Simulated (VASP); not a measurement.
# Sc2Si3Se (P-3m1) in VASP: further runs, part 2 of 2

VASP 6.6.1. The steps go on from the part before.

### 5 Single point, PBE

This run uses another cell than the first one, of 20.63 Å³/atom.

The input, INCAR:

```
SYSTEM = Sc2Si3Se
PREC = Accurate
ENCUT = 520
EDIFF = 1E-7
ISMEAR = 0
SIGMA = 0.1
LREAL = .FALSE.
LASPH = .TRUE.
NELM = 60
ALGO = Normal
ISIF = 2
LWAVE = .FALSE.
LCHARG = .FALSE.
GGA = PE
NBANDS = 29
```

The input, KPOINTS:

```
Automatic mesh
0
G
  12 12 4
  0 0 0
```

The input, POSCAR:

```
Sc2Si3Se
1.0
    3.2996279898      0.0000000000      0.0000000000
   -1.6498139949      2.8575616622      0.0000000000
    0.0000000000      0.0000000000     13.1255850082
Sc Si Se
2 3 1
Direct
    0.0000000000      0.0000000000      0.2955109336
    0.0000000000      0.0000000000      0.7044890664
    0.3333333333      0.6666666667      0.1385333010
    0.6666666667      0.3333333333      0.8614666990
    0.0000000000      0.0000000000      0.5000000000
    0.0000000000      0.0000000000      0.0000000000
```

On the command line:

```bash
> cat potpaw_PBE.64/Sc_sv/POTCAR potpaw_PBE.64/Si/POTCAR potpaw_PBE.64/Se/POTCAR > POTCAR
> mpirun -np 1 vasp_std > vasp.out
```

It took 2.7 min on 1 thread of Intel Xeon 6975P-C (Granite Rapids), shared host; peak memory 0.41 GiB.

Results (log left out):

* Free energy: -30.8172 eV
* Pressure: 0.1 GPa
* Band gap on the k mesh: zero (bands 20 and 21 overlap by 2.07 eV)

Forces on the atoms (eV/Å):
```
Sc   0.000  0.000 -0.001
Sc   0.000  0.000  0.001
Si   0.000  0.000 -0.003
Si   0.000  0.000  0.003
Si   0.000  0.000  0.000
Se   0.000  0.000  0.000
```

Levels at points of the mesh, in eV from the Fermi level:
| k point | band 18 | band 19 | band 20 | band 21 | band 22 | band 23 |
| --- | --- | --- | --- | --- | --- | --- |
| (0.00, 0.00, 0.00) | -0.46 | 1.31 | 1.31 | 1.36 | 1.36 | 1.81 |
| (0.50, 0.00, 0.00) | -1.60 | -1.14 | -0.31 | -0.11 | 0.40 | 0.91 |
| (0.00, 0.00, 0.50) | -0.62 | 1.31 | 1.31 | 1.35 | 1.35 | 1.89 |
| (0.50, 0.00, 0.50) | -1.27 | -1.14 | -0.45 | -0.05 | 0.35 | 0.84 |

### 6 Relaxation of cell and atoms, PBE

This run uses another cell than the first one, of 20.69 Å³/atom.

The input, INCAR:

```
PREC = Accurate ; ENCUT = 600
EDIFF = 1E-6 ; ISMEAR = 0
SIGMA = 0.1 ; LREAL = F
LASPH = T ; NELM = 100
ALGO = Normal ; ISIF = 3
LWAVE = F ; LCHARG = F
GGA = PE ; IBRION = 2
NSW = 100 ; EDIFFG = -0.01
```

The input, KPOINTS:

```
regular mesh
0
Gamma
  12 12 4
```

The input, POSCAR:

```
Sc2Si3Se
1.0
    3.3062242142      0.0000000000      0.0000000000
   -1.6531121071      2.8632741601      0.0000000000
    0.0000000000      0.0000000000     13.1129108495
Sc Si Se
2 3 1
Direct
    0.0000000000      0.0000000000      0.2952170451
    0.0000000000      0.0000000000      0.7047829549
    0.3333333333      0.6666666667      0.1368050110
    0.6666666667      0.3333333333      0.8631949890
    0.0000000000      0.0000000000      0.5000000000
    0.0000000000      0.0000000000      0.0000000000
```

Potentials or basis: VASP PAW PBE potentials, release 64 (Sc_sv, Si, Se).

On the command line:

```bash
> cat potpaw_PBE.64/Sc_sv/POTCAR potpaw_PBE.64/Si/POTCAR potpaw_PBE.64/Se/POTCAR > POTCAR
> mpirun -np 1 vasp_std > vasp.out
```

OUTCAR:

```text
PREC = Accurate
   ENCUT = 600
   EDIFF = 1E-6
   ISMEAR = 0
   LREAL = F
   LASPH = T
   NELM = 100
   ISIF = 3
   GGA = PE
   IBRION = 2
   NSW = 100
   EDIFFG = -0.01

 ion  position               nearest neighbor table
   1  0.000  0.000  0.295-   5 2.69   3 2.82   3 2.82   3 2.82
   2  0.000  0.000  0.705-   5 2.69   4 2.82   4 2.82   4 2.82
   3  0.333  0.667  0.137-   6 2.62   6 2.62   6 2.62   1 2.82   1 2.82   1 2.82
   4  0.667  0.333  0.863-   6 2.62   6 2.62   6 2.62   2 2.82   2 2.82   2 2.82
   5  0.000  0.000  0.500-   1 2.69   2 2.69
   6  0.000  0.000  0.000-   3 2.62   4 2.62   3 2.62   4 2.62   4 2.62   3 2.62

  LATTYP: Found a hexagonal cell.
 ALAT       =     3.3062242142
 C/A-ratio  =     3.9661287317

[... 434 lines left out ...]
  ext. energy  EPLUGINS =         0.00000000
  ---------------------------------------------------
  free energy    TOTEN  =       -30.81789528 eV

  energy without entropy =      -30.79370733  energy(sigma->0) =      -30.80580130

 E-fermi :   5.6203     XC(G=0): -10.0716

 val. band max:        5.6184935757   @ k =   0.0000   0.2500   0.2500
 cond. band min:       5.6220989179   @ k =   0.1667   0.1667   0.0000
 fundamental gap:      0.0036053422
 Fermi energy:         5.6203295274

 k-point     1 :       0.0000    0.0000    0.0000
  band No.  band energies     occupation
      1     -43.8782      2.00000
      2     -43.8781      2.00000
      3     -22.4913      2.00000
      4     -22.4898      2.00000
      5     -22.4124      2.00000
      6     -22.4124      2.00000
[... 637 lines left out ...]
     23       7.1127      0.00000
     24       7.3071      0.00000

 [... further k-points ...]

------------------------ aborting loop because EDIFF is reached ----------------------------------------

  FORCE on cell =-STRESS in cart. coord.  units (eV):
  Direction    XX          YY          ZZ          XY          YZ          ZX
  --------------------------------------------------------------------------------------
  -------------------------------------------------------------------------------------
  Total       -0.0120613     -0.0120613      0.0167827      0.0000000      0.0000000      0.0000000
  in kB       -0.1558004     -0.1558004      0.2167888      0.0000000      0.0000000      0.0000000
  external PRESSURE =      -0.0316040 kB  Pullay stress =       0.0000000 kB
[... 21 lines left out ...]
  FREE ENERGIE OF THE ION-ELECTRON SYSTEM (eV)
  ---------------------------------------------------
  free  energy   TOTEN  =       -30.8178952773 eV

  energy  without entropy=      -30.7937073266  energy(sigma->0) =      -30.80580130

 reached required accuracy - stopping structural energy minimisation
```

OSZICAR:

```text
N       E                     dE             d eps       ncg     rms          rms(c)
DAV:   1     0.530957114087E+03    0.53096E+03   -0.19206E+04  3320   0.175E+03
DAV:   2     0.321633937415E+02   -0.49879E+03   -0.49512E+03  4416   0.587E+02
DAV:   3    -0.287080276042E+02   -0.60871E+02   -0.60131E+02  5704   0.193E+02
DAV:   4    -0.328369095222E+02   -0.41289E+01   -0.40357E+01  5328   0.375E+01
[... 53 lines left out ...]
DAV:   1    -0.308179122711E+02   -0.69412E-04   -0.45677E-02  4944   0.381E+00    0.842E-02
DAV:   2    -0.308179230311E+02   -0.10760E-04   -0.23064E-03  4656   0.444E-01    0.326E-02
DAV:   3    -0.308179053350E+02    0.17696E-04   -0.29285E-04  5488   0.114E-01    0.217E-02
DAV:   4    -0.308178957960E+02    0.95390E-05   -0.77410E-05  5720   0.686E-02    0.943E-03
DAV:   5    -0.308178952773E+02    0.51872E-06   -0.82541E-06  3984   0.174E-02
   7 F= -.30817895E+02 E0= -.30805801E+02  d E =-.252328E-03
```

CONTCAR:

```text
Sc2Si3Se
   1.00000000000000
     3.3035341036978911    0.0000000000000000    0.0000000000000000
    -1.6517670518489456    2.8609444560661976    0.0000000000000000
    -0.0000000000000000   -0.0000000000000000   13.1234065220439717
  Sc              Si              Se
     2     3     1
Direct
     0.0000000000000000    0.0000000000000000    0.2953252429531217
     0.0000000000000000    0.0000000000000000    0.7046747570468782
     0.3333333332999970    0.6666666667000030    0.1385245498159815
     0.6666666667000030    0.3333333332999970    0.8614754501840184
     0.0000000000000000    0.0000000000000000    0.5000000000000000
     0.0000000000000000    0.0000000000000000    0.0000000000000000

  0.00000000E+00  0.00000000E+00  0.00000000E+00
  0.00000000E+00  0.00000000E+00  0.00000000E+00
  0.00000000E+00  0.00000000E+00  0.00000000E+00
  0.00000000E+00  0.00000000E+00  0.00000000E+00
  0.00000000E+00  0.00000000E+00  0.00000000E+00
  0.00000000E+00  0.00000000E+00  0.00000000E+00
```

Run time: 8.5 min. Hardware: 1 thread of Intel Xeon 6975P-C (Granite Rapids), shared host; peak memory 0.46 GiB.

What came out:

- Free energy: -30.8179 eV
- Relaxed volume: 20.67 Å³/atom
- Relaxed cell: a = 3.304 Å, b = 3.304 Å, c = 13.123 Å, α = 90.00°, β = 90.00°, γ = 120.00°
- Space group after relaxing (to 0.1 Å): P-3m1 (No. 164)
- Energy gained by relaxing: 0.8 meV/atom
- Ionic steps: 7
- Pressure after relaxing: 0.0 GPa
- Largest force after relaxing: 0.007 eV/Å
- Band gap on the k mesh: zero (bands 20 and 21 overlap by 2.06 eV)

Forces in eV/Å, atoms in the order of the input:
```
Sc   0.000  0.000  0.007
Sc   0.000  0.000 -0.007
Si   0.000  0.000 -0.005
Si   0.000  0.000  0.005
Si   0.000  0.000  0.000
Se   0.000  0.000  0.000
```

The path:
```
step  energy change (eV)  largest force (eV/Å)  pressure (GPa)  volume (Å³)
   1              0.0000                0.2189            0.09       124.14
   2             -0.0036                0.0895           -0.17       124.34
   3             -0.0038                0.0502           -0.24       124.40
   4             -0.0047                0.0393            0.08       123.86
   5             -0.0047                0.0393            0.08       123.87
   6             -0.0049                0.0232            0.03       123.96
   7             -0.0049                0.0074            0.00       124.03
```

Final structure:
```
Sc Si Se
1.0
     3.30353    0.00000    0.00000
    -1.65177    2.86094    0.00000
     0.00000    0.00000   13.12341
Sc Si Se
2 3 1
Direct
  0.00000 0.00000 0.29533
  0.00000 0.00000 0.70467
  0.33333 0.66667 0.13852
  0.66667 0.33333 0.86148
  0.00000 0.00000 0.50000
  0.00000 0.00000 0.00000
```

### 7 Summary

| task | cell | k mesh | cutoff (eV) | gap on the mesh (eV) | pressure (GPa) | relaxed volume (Å³/atom) | largest force (eV/Å) |
| --- | --- | --- | --- | --- | --- | --- | --- |
| single point | a = 4.008, b = 4.008, c = 7.730 Å, angles 90.0, 90.0, 120.0°, 6 atoms, atomic positions A | 6 × 6 × 2 | 520 | none | 82.2 | - | 28.51 |
| single point | a = 3.306, b = 3.306, c = 13.113 Å, angles 90.0, 90.0, 120.0°, 6 atoms, atomic positions B | 6 × 6 × 2 | 520 | none | 0.1 | - | 0.01 |
| relaxation of cell and atoms | relaxed from a = 4.008, b = 4.008, c = 7.730 Å, angles 90.0, 90.0, 120.0°, 6 atoms, atomic positions A | 6 × 6 × 2 | 600 | none | 0.2 | 20.71 | 0.04 |
| single point | a = 3.300, b = 3.300, c = 13.126 Å, angles 90.0, 90.0, 120.0°, 6 atoms, atomic positions C | 12 × 12 × 4 | 520 | none | 0.1 | - | - |
| relaxation of cell and atoms | relaxed from a = 3.306, b = 3.306, c = 13.113 Å, angles 90.0, 90.0, 120.0°, 6 atoms, atomic positions B | 12 × 12 × 4 | 600 | none | 0.0 | 20.67 | 0.01 |

Alike in all rows: level PBE; potentials or basis VASP PAW PBE potentials, release 64 (Sc_sv, Si, Se); no spin polarisation; smearing gaussian 0.1 eV.

Caveats: some runs use coarse meshes; atoms lie so close that the PAW spheres overlap strongly, which falsifies energies and pressures (at least some runs); forces of over 1 eV/Å act on the atoms, so gaps and moduli don't describe the material at rest (at least some runs); the volume moved by over 15 % at a fixed basis, so the end points are rough (at least some runs).

Absolute energies hang on the potentials; compare differences alone.

The gap in the log of VASP goes by the Fermi energy; the results here count the filled bands.